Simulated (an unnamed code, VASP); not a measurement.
**Si3Cl in VASP and in the unnamed code**

```
CELL_PARAMETERS angstrom
0.00000 3.17675 3.17675
3.17675 0.00000 3.17675
3.17675 3.17675 0.00000
ATOMIC_POSITIONS crystal
Si 0.50000 0.50000 0.50000
Si 0.25000 0.25000 0.25000
Si 0.75000 0.75000 0.75000
Cl 0.00000 0.00000 0.00000
```

Alike in both runs: task relaxation of cell and atoms; functional PBE; k mesh 6 × 6 × 6; occupations gaussian, width 0.1 eV; no spin polarisation.

|  | VASP | unnamed code |
| --- | --- | --- |
| version | VASP 6.6.1 | unnamed code |
| potentials or method | VASP PAW PBE potentials, release 64 (Si, Cl) | scalar-relativistic, plane waves, PAW |
| plane-wave cutoff (eV) | 500 | 420 |
| valence electrons in the cell | 19 | 19 |

```tsv
	VASP	unnamed code	unnamed code less VASP
gap on the k mesh at the Fermi level, each at its own relaxed structure (eV)	none	none	-
relaxed volume (Å³/atom)	16.52	16.50	-0.020
relaxed length of the cell vector where the two differ most in proportion (Å)	4.538	4.536	-0.0018
```

A gap of «none» marks a metal or a gap that the smearing closes.

Noted on VASP's run: too few bands were computed for a metal, which touches its energy and stress.

Run times:

- unnamed code: 1.8 s of wall time on 1 thread of an Intel Xeon 6975P-C (Granite Rapids), started by `dft run input.yaml --threads 1 --pin off --max-ram 2560MiB --backend cpu --events-out ev --progress --plain --runs-dir out`.

Each time is that of a single run on a shared host, so it is rough. The unnamed code's time covers its whole relaxation, of 3 steps. The unnamed code was a development build.
